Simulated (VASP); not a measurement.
Here is a VASP 6.6.1 calculation.

File INCAR:

```
SYSTEM = SiO2
PREC = Accurate
ENCUT = 600
EDIFF = 1E-6
ISMEAR = 0
SIGMA = 0.1
LREAL = .False.
LASPH = .True.
NELM = 60
ALGO = Normal
ISIF = 3
LWAVE = .False.
LCHARG = .False.
GGA = PE
IBRION = 2
NSW = 100
EDIFFG = -0.01
```

File KPOINTS:

```
regular mesh
0
Gamma
  10 10 10
  0 0 0
```

POSCAR

```
SiO2
1.0
   -2.8383798263      2.8383798263      2.6118444234
    2.8383798263     -2.8383798263      2.6118444234
    2.8383798263      2.8383798263     -2.6118444234
Si O
2 4
Direct
    0.0000000000      0.0000000000      0.0000000000
    0.5000000000      0.5000000000      0.0000000000
    0.0000000000      0.2885232529      0.2885232529
    0.0000000000      0.7114767471      0.7114767471
    0.2885232529      0.0000000000      0.2885232529
    0.7114767471      0.0000000000      0.7114767471
```

Potentials or basis: VASP PAW PBE potentials, release 64 (Si, O).

The run is started by

```console
$ cat potpaw_PBE.64/Si/POTCAR potpaw_PBE.64/O/POTCAR > POTCAR
$ mpirun -np 1 vasp_std > vasp.out
```

(1) Predict the space group after relaxing (to 0.1 Å).

(2) Predict the band gap on the k mesh.

Answers

(1) I4/mmm (No. 139).

(2) zero (bands 16 and 17 overlap by 0.23 eV).

Caveat: semilocal functionals underestimate gaps, and a narrow one can read as zero.

The PBE cell relaxation behind this (6 atoms in its input) needed 5.6 min (wall time) on one MPI rank of Intel Xeon 6975P-C (Granite Rapids). The host was shared with other jobs.
